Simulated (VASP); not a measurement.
# SiO2 (P3_121) in VASP: notebook

Runs on SiO2. Level: r2SCAN. Tasks: single point.

Program: VASP 6.6.1. These are calculated values, not measurements. Logs are shortened: lines on timing, memory, paths and dates and some standing lists are left out, and cuts for length are marked.

## 1. The cell of the first run

It takes space group P3_121 (No. 152, trigonal). Conventional cell: a = 4.969 Å, b = 4.969 Å, c = 5.469 Å, α = 90.00°, β = 90.00°, γ = 120.00°. Within 2.1 Å of Si (site symmetry 2) lie 4 O at 1.61 to 1.62 Å. Within 2.1 Å of O (site symmetry 1) lie 2 Si at 1.61 to 1.62 Å.

## 2. Single point, r2SCAN (strain +1.0%)

The input, POSCAR:

```
SiO2
1.0
    4.9687404583      0.0000000000      0.0000000000
   -2.4843702291      4.3030554617      0.0000000000
    0.0000000000      0.0000000000      5.4691039763
Si O
3 6
Direct
    0.5257591696      0.5257591696      0.0000000000
    0.0000000000      0.4742408304      0.6666666667
    0.4742408304      0.0000000000      0.3333333333
    0.2599466481      0.4152859890      0.7921116989
    0.5847140110      0.8446606592      0.1254450322
    0.1553393408      0.7400533519      0.4587783655
    0.4152859890      0.2599466481      0.2078883011
    0.7400533519      0.1553393408      0.5412216345
    0.8446606592      0.5847140110      0.8745549678
```

The input, INCAR.step1:

```
SYSTEM = SiO2
  PREC = Accurate
  ENCUT = 660
  ISMEAR = 0
  SIGMA = 0.01
  LREAL = .False.
  LASPH = .True.
  NELM = 120
  NBANDS = 34
  GGA = PE
  ALGO = Normal
  EDIFF = 1E-5
  LWAVE = .True.
  LCHARG = .False.
  GGA_COMPAT = .False.
```

The input, INCAR.step2:

```
SYSTEM = SiO2
  PREC = Accurate
  ENCUT = 660
  EDIFF = 1E-6
  ISMEAR = 0
  SIGMA = 0.01
  LREAL = .False.
  LASPH = .True.
  NELM = 120
  ALGO = Normal
  ISIF = 2
  LWAVE = .False.
  LCHARG = .False.
  METAGGA = R2SCAN
  LMIXTAU = .True.
  NBANDS = 34
  ISTART = 1
  GGA_COMPAT = .False.
```

The input, KPOINTS:

```
Automatic mesh
0
Gamma
  6 6 6
  0 0 0
```

Potentials or basis: VASP PAW PBE potentials, release 64 (Si, O).

Run with:

```
> cat potpaw_PBE.64/Si/POTCAR potpaw_PBE.64/O/POTCAR > POTCAR
> cp INCAR.step1 INCAR
> mpirun -np 1 vasp_std > vasp.out
> cp INCAR.step2 INCAR
> mpirun -np 1 vasp_std > vasp.out
```

OUTCAR:

```text
SYSTEM = SiO2
   PREC = Accurate
   ENCUT = 660
   EDIFF = 1E-6
   ISMEAR = 0
   LREAL = .False.
   LASPH = .True.
   NELM = 120
   ISIF = 2
   METAGGA = R2SCAN
   ISTART = 1

 ion  position               nearest neighbor table
   1  0.526  0.526  0.000-   5 1.61   9 1.61   7 1.62   4 1.62   3 3.09   3 3.09   2 3.09   2 3.09

   2  0.000  0.474  0.667-   4 1.61   8 1.61   9 1.62   6 1.62   1 3.09   1 3.09   3 3.09   3 3.09

   3  0.474  0.000  0.333-   7 1.61   6 1.61   5 1.62   8 1.62   1 3.09   1 3.09   2 3.09   2 3.09

   4  0.260  0.415  0.792-   2 1.61   1 1.62
   5  0.585  0.845  0.125-   1 1.61   3 1.62
   6  0.155  0.740  0.459-   3 1.61   2 1.62
   7  0.415  0.260  0.208-   3 1.61   1 1.62
   8  0.740  0.155  0.541-   2 1.61   3 1.62
   9  0.845  0.585  0.875-   1 1.61   2 1.62

  LATTYP: Found a hexagonal cell.
 ALAT       =     4.9687404583
 C/A-ratio  =     1.1007022851

  Lattice vectors:

 A1 = (   4.9687404583,   0.0000000000,   0.0000000000)
 A2 = (  -2.4843702291,   4.3030554617,   0.0000000000)
 A3 = (   0.0000000000,   0.0000000000,   5.4691039763)

Analysis of symmetry for initial positions (statically):
=====================================================================
 Subroutine PRICEL returns:
 Original cell was already a primitive cell.

 Routine SETGRP: Setting up the symmetry group for a
 hexagonal supercell.

 Subroutine GETGRP returns: Found  6 space group operations
 (whereof  2 operations were pure point group operations)
 out of a pool of 24 trial point group operations.

The static configuration has the point symmetry C_2 .
 The point group associated with its full space group is D_3 .

Analysis of symmetry for dynamics (positions and initial velocities):
=====================================================================
 Subroutine PRICEL returns:
 Original cell was already a primitive cell.

 Routine SETGRP: Setting up the symmetry group for a
 hexagonal supercell.

 Subroutine GETGRP returns: Found  6 space group operations
 (whereof  2 operations were pure point group operations)
 out of a pool of 24 trial point group operations.

The dynamic configuration has the point symmetry C_2 .
 The point group associated with its full space group is D_3 .

 Subroutine INISYM returns: Found  6 space group operations
 (whereof  2 operations are pure point group operations),
 and found     1 'primitive' translations

----------------------------------------------------------------------------------------

                                     Primitive cell

  volume of cell :     116.9336

  direct lattice vectors                    reciprocal lattice vectors
     4.968740458  0.000000000  0.000000000     0.201258248  0.116196504  0.000000000
    -2.484370229  4.303055462  0.000000000     0.000000000  0.232393007  0.000000000
     0.000000000  0.000000000  5.469103976     0.000000000  0.000000000  0.182845308

  length of vectors
     4.968740458  4.968740458  5.469103976     0.232393007  0.232393007  0.182845308

  position of ions in fractional coordinates (direct lattice)
     0.525759170  0.525759170  0.000000000
     1.000000000  0.474240830  0.666666667
     0.474240830  0.000000000  0.333333333
     0.259946648  0.415285989  0.792111699
     0.584714011  0.844660659  0.125445032
     0.155339341  0.740053352  0.458778366
     0.415285989  0.259946648  0.207888301
     0.740053352  0.155339341  0.541221634
     0.844660659  0.584714011  0.874554968

  ion indices of the primitive-cell ions
   primitive index   ion index
                 1           1
                 2           2
                 3           3
                 4           4
                 5           5
                 6           6
                 7           7
                 8           8
                 9           9

----------------------------------------------------------------------------------------

 KPOINTS: Automatic mesh

Automatic generation of k-mesh.
 Grid dimensions read from file:
 generate k-points for:    6    6    6

 Generating k-lattice:

  Cartesian coordinates                     Fractional coordinates (reciprocal lattice)
     0.033543041  0.019366084  0.000000000     0.166666667  0.000000000  0.000000000
     0.000000000  0.038732168  0.000000000     0.000000000  0.166666667  0.000000000
     0.000000000  0.000000000  0.030474218     0.000000000  0.000000000  0.166666667

  Length of vectors
     0.038732168  0.038732168  0.030474218

  Shift w.r.t. Gamma in fractional coordinates (k-lattice)
     0.000000000  0.000000000  0.000000000

 Subroutine IBZKPT returns following result:
 ===========================================

 Found     34 irreducible k-points:

 Following reciprocal coordinates:
            Coordinates               Weight
  0.000000  0.000000  0.000000      1.000000
  0.166667  0.000000  0.000000      6.000000
  0.333333  0.000000  0.000000      6.000000
  0.500000  0.000000  0.000000      3.000000
  0.166667  0.166667  0.000000      6.000000
  0.333333  0.166667  0.000000     12.000000
[... 16 lines left out ...]
  0.500000  0.000000  0.333333      6.000000
  0.166667  0.166667  0.333333     12.000000
 [... further k-points ...]
   k-points           NKPTS =     34   k-points in BZ     NKDIM =     34   number of bands    NBANDS=     34
   number of dos      NEDOS =    301   number of ions     NIONS =      9
   total plane-waves  NPLWV =  84672
   dimension x,y,z NGX =    42 NGY =   42 NGZ =   48
   dimension x,y,z NGXF=    84 NGYF=   84 NGZF=   96
   ions per type =               3   6
   NGX,Y,Z   is equivalent  to a cutoff of  14.05, 14.05, 14.59 a.u.
   NGXF,Y,Z  is equivalent  to a cutoff of  28.11, 28.11, 29.18 a.u.
 SYSTEM =  SiO2
   PREC   = accura    normal or accurate (medium, high low for compatibility)
   ISTART =      1    job   : 0-new  1-cont  2-samecut
   ICHARG =      0    charge: 1-file 2-atom 10-const
   ISPIN  =      1    spin polarized calculation?
   LNONCOLLINEAR =      F non collinear calculations
   LSORBIT =      F    spin-orbit coupling
   LASPH  =      T    aspherical Exc in radial PAW
   ENCUT  =  660.0 eV  48.51 Ry    6.96 a.u.  10.41 10.41 11.46*2*pi/ulx,y,z
   NELM   =    120;   NELMIN=  2; NELMDL=  0     # of ELM steps
   EDIFF  = 0.1E-05   stopping-criterion for ELM
   LREAL  =      F    real-space projection
   EDIFFG = 0.1E-04   stopping-criterion for IOM
   NSW    =      0    number of steps for IOM
   IBRION =     -1    ionic relax: 0-MD 1-quasi-New 2-CG
   NFREE  =      0    steps in history (QN), initial steepest desc. (CG)
   ISIF   =      2    stress and relaxation
   ISYM   =      2    0-nonsym 1-usesym 2-fastsym
   POTIM  = 0.5000    time-step for ionic-motion
   TEBEG  =    0.0;   TEEND  =   0.0 temperature during run
   PSTRESS=    0.0 pullay stress
   NELECT =      48.0000    total number of electrons
   NUPDOWN=      -1.0000    fix difference up-down
   EMIN   =  10.00;   EMAX   =-10.00  energy-range for DOS
   EFERMI =   0.00;   METHOD = LEGACY
   ISMEAR =     0;   SIGMA  =   0.01  broadening in eV -4-tet -1-fermi 0-gaus
   EFERMI_NEDOS =   21; number of points for ismear=-14 and -15
   IALGO  =     38    algorithm
   IMIX   =      4    mixing-type and parameters
     AMIX     =   0.40;   BMIX     =  1.00
     AMIX_MAG =   1.60;   BMIX_MAG =  1.00
  volume/ion in A,a.u.               =      12.99        87.68
  Fermi-wavevector in a.u.,A,eV,Ry     =   1.216677  2.299187 20.140756  1.480304
  Thomas-Fermi vector in A             =   2.352023
   LORBIT       =      0    0 simple, 1 ext, 2 COOP (PROOUT), +10 PAW based schemes
   METAGGA = R2SCAN    functional components
   LHFCALC =     F    Hartree Fock is set to
   AEXX    =    0.0000 exact exchange contribution
   IVDW    =     0    specifies the selected vdW correction
   LEPSILON=     F    determine dielectric tensor
   LRPA    =     F    only Hartree local field effects (RPA)
 non-spin polarized calculation
 Gauss-broadening in eV      SIGMA  =   0.01
  energy-cutoff  :      660.00
  volume of cell :      116.93
 maximum number of plane-waves:      4559
 NGX is ok and might be reduce to    42
   NGX = 21   NGY = 21   NGZ = 23

 number of electron      47.9999996 magnetization

 Free energy of the ion-electron system (eV)
  ---------------------------------------------------
  ext. energy  EPLUGINS =         0.00000000
  ---------------------------------------------------
  free energy    TOTEN  =       -89.47370345 eV

  energy without entropy =      -89.47370345  energy(sigma->0) =      -89.47370345

 E-fermi :   0.5190     XC(G=0):  -9.5242

 val. band max:        0.3774935126   @ k =   0.3333   0.3333   0.0000
 cond. band min:       6.8793521737   @ k =   0.0000   0.0000   0.0000
 fundamental gap:      6.5018586611
 Fermi energy:         0.5189579072

 k-point     1 :       0.0000    0.0000    0.0000
  band No.  band energies     occupation
      1     -19.9712      2.00000
      2     -18.5013      2.00000
      3     -18.5013      2.00000
      4     -17.9022      2.00000
      5     -17.8530      2.00000
      6     -17.8530      2.00000
[... 26 lines left out ...]
     33      14.1541      0.00000
     34      14.1541      0.00000

 k-point     2 :       0.1667    0.0000    0.0000
  band No.  band energies     occupation
      1     -19.8929      2.00000
      2     -18.5918      2.00000
      3     -18.4901      2.00000
      4     -17.9162      2.00000
      5     -17.8683      2.00000
      6     -17.8612      2.00000
[... 26 lines left out ...]
     33      13.8339      0.00000
     34      13.9905      0.00000
[... 775 lines left out ...]
     33      12.9885      0.00000
     34      13.3154      0.00000

 k-point    24 :       0.1667    0.1667    0.3333
  band No.  band energies     occupation
      1     -19.5899      2.00000
      2     -19.1284      2.00000
      3     -18.2707      2.00000
      4     -17.9229      2.00000
      5     -17.8977      2.00000
      6     -17.8664      2.00000
[... 26 lines left out ...]
     33      13.3234      0.00000
     34      13.5736      0.00000

 [... further k-points ...]

------------------------ aborting loop because EDIFF is reached ----------------------------------------

  FORCE on cell =-STRESS in cart. coord.  units (eV):
  Direction    XX          YY          ZZ          XY          YZ          ZX
  --------------------------------------------------------------------------------------
  -------------------------------------------------------------------------------------
  Total       -0.8009245     -0.8009245     -0.9127229     -0.0000000      0.0000000     -0.0000000
  in kB      -10.9739439    -10.9739439    -12.5057598     -0.0000000      0.0000000     -0.0000000
  external PRESSURE =     -11.4845492 kB  Pullay stress =       0.0000000 kB

 VOLUME and BASIS-vectors are now :
 -----------------------------------------------------------------------------
  energy-cutoff  :      660.00
  volume of cell :      116.93
      direct lattice vectors                 reciprocal lattice vectors
     4.968740458  0.000000000  0.000000000     0.201258248  0.116196504  0.000000000
    -2.484370229  4.303055462  0.000000000     0.000000000  0.232393007  0.000000000
     0.000000000  0.000000000  5.469103976     0.000000000  0.000000000  0.182845308

 POSITION                                       TOTAL-FORCE (eV/Angst)
 -----------------------------------------------------------------------------------
      1.30618      2.26237      0.00000         0.007586      0.013139      0.000000
     -1.17819      2.04068      3.64607         0.007586     -0.013139      0.000000
      2.35638      0.00000      1.82303        -0.015172     -0.000000      0.000000
      0.25988      1.78700      4.33214        -0.000935      0.011626      0.003971
      0.80684      3.63462      0.68607        -0.009601     -0.006623      0.003971
     -1.06673      3.18449      2.50911         0.010536     -0.005003      0.003971
      1.41764      1.11856      1.13696         0.010536      0.005003     -0.003971
      3.29121      0.66843      2.96000        -0.009601      0.006623     -0.003971
      2.74425      2.51606      4.78303        -0.000935     -0.011626     -0.003971
 -----------------------------------------------------------------------------------
    total drift:                                0.000000     -0.000000      0.000000

  FREE ENERGIE OF THE ION-ELECTRON SYSTEM (eV)
  ---------------------------------------------------
  free  energy   TOTEN  =       -89.4737034476 eV

  energy  without entropy=      -89.4737034476  energy(sigma->0) =      -89.47370345
```

Run time: 11 min. Hardware: 1 thread of Oxide Virtual Turin-like, shared host; peak memory 0.35 GiB.

Results:

| Quantity | Value |
| --- | --- |
| Free energy | -89.4737 eV |
| Pressure | -1.1 GPa |
| Largest force | 0.015 eV/Å |
| Band gap on the k mesh | 6.50 eV (least direct gap 6.83 eV) |

Forces on the atoms (eV/Å):
```
Si   0.008  0.013  0.000
Si   0.008 -0.013  0.000
Si  -0.015  0.000  0.000
O   -0.001  0.012  0.004
O   -0.010 -0.007  0.004
O    0.011 -0.005  0.004
O    0.011  0.005 -0.004
O   -0.010  0.007 -0.004
O   -0.001 -0.012 -0.004
```

Caveat: the cell differs from its parent crystal (strain +1.0%); the PAW data sets were made with another functional, which shifts forces and pressure a little. A k mesh can miss the band edges.

## 3. Single point, r2SCAN (strain +2.0%)

The input, POSCAR:

```
SiO2
1.0
    5.0179359084      0.0000000000      0.0000000000
   -2.5089679542      4.3456599712      0.0000000000
    0.0000000000      0.0000000000      5.5232535207
Si O
3 6
Direct
    0.5191883662      0.5191883662      0.0000000000
    0.0000000000      0.4808116338      0.6666666667
    0.4808116338      0.0000000000      0.3333333333
    0.2479766210      0.4171699052      0.8020026013
    0.5828300948      0.8308067158      0.1353359347
    0.1691932842      0.7520233790      0.4686692680
    0.4171699052      0.2479766210      0.1979973987
    0.7520233790      0.1691932842      0.5313307320
    0.8308067158      0.5828300948      0.8646640653
```

The input, INCAR.step1:

```
SYSTEM = SiO2
PREC     = Accurate       ! precision mode
ENCUT    = 660            ! plane-wave cutoff, eV
ISMEAR   = 0              ! smearing method
SIGMA    = 0.01           ! smearing width, eV
LREAL    = .FALSE.        ! projectors in reciprocal space
LASPH    = .TRUE.         ! aspherical terms in the spheres
NELM     = 120            ! most SCF steps
NBANDS   = 34             ! bands
GGA      = PE             ! functional
ALGO     = Normal         ! electronic algorithm
EDIFF    = 1E-5           ! SCF threshold, eV
LWAVE    = .TRUE.         ! write WAVECAR
LCHARG   = .FALSE.        ! write CHGCAR
GGA_COMPAT= .FALSE.
```

The input, INCAR.step2:

```
SYSTEM = SiO2
PREC     = Accurate       ! precision mode
ENCUT    = 660            ! plane-wave cutoff, eV
EDIFF    = 1E-6           ! SCF threshold, eV
ISMEAR   = 0              ! smearing method
SIGMA    = 0.01           ! smearing width, eV
LREAL    = .FALSE.        ! projectors in reciprocal space
LASPH    = .TRUE.         ! aspherical terms in the spheres
NELM     = 120            ! most SCF steps
ALGO     = Normal         ! electronic algorithm
ISIF     = 2              ! what is computed and relaxed
LWAVE    = .FALSE.        ! write WAVECAR
LCHARG   = .TRUE.         ! write CHGCAR
METAGGA  = R2SCAN         ! meta-GGA
LMIXTAU  = .TRUE.       
LELF     = .TRUE.         ! ELF
LVHAR    = .TRUE.       
NBANDS   = 34             ! bands
ISTART   = 1            
GGA_COMPAT= .FALSE.
```

The input, KPOINTS:

```
Automatic mesh
0
G
  6 6 6
  0 0 0
```

Potentials or basis: VASP PAW PBE potentials, release 64 (Si, O).

Run with:

```
> cat potpaw_PBE.64/Si/POTCAR potpaw_PBE.64/O/POTCAR > POTCAR
> cp INCAR.step1 INCAR
> mpirun -np 1 vasp_std > vasp.out
> cp INCAR.step2 INCAR
> mpirun -np 1 vasp_std > vasp.out
```

Wall time 14 min (1 thread of Oxide Virtual Turin-like, shared host); peak memory 0.35 GiB.

Results (log left out):

| Item | Value |
| --- | --- |
| Free energy | -89.4492 eV |
| Pressure | -2.0 GPa |
| Largest force | 0.016 eV/Å |
| Band gap on the k mesh | 6.39 eV (least direct gap 6.76 eV) |

Forces on the atoms (eV/Å):
```
Si   0.008  0.013  0.000
Si   0.008 -0.013  0.000
Si  -0.015  0.000  0.000
O   -0.002  0.016  0.002
O   -0.012 -0.010  0.002
O    0.015 -0.006  0.002
O    0.015  0.006 -0.002
O   -0.012  0.010 -0.002
O   -0.002 -0.016 -0.002
```

Stress tensor (GPa, compression positive):
```
-1.91  0.00  0.00
 0.00 -1.91  0.00
 0.00  0.00 -2.23
```

Levels at points of the mesh, in eV from the valence-band top:
```csv
k point,band 21,band 22,band 23,band 24,band 25,band 26,band 27,band 28
"(0.00, 0.00, 0.00)",-0.96,-0.39,-0.36,-0.36,6.39,9.89,9.89,10.18
"(0.50, 0.00, 0.00)",-1.08,-0.89,-0.29,0.00,8.62,9.41,10.43,10.48
"(0.00, 0.00, 0.50)",-1.13,-0.17,-0.07,-0.07,8.31,8.31,9.46,10.58
"(0.50, 0.00, 0.50)",-0.88,-0.74,-0.64,-0.24,9.55,9.95,10.07,10.28
```

Caveat: the cell differs from its parent crystal (strain +2.0%); the PAW data sets were made with another functional, which shifts forces and pressure a little. A k mesh can miss the band edges.
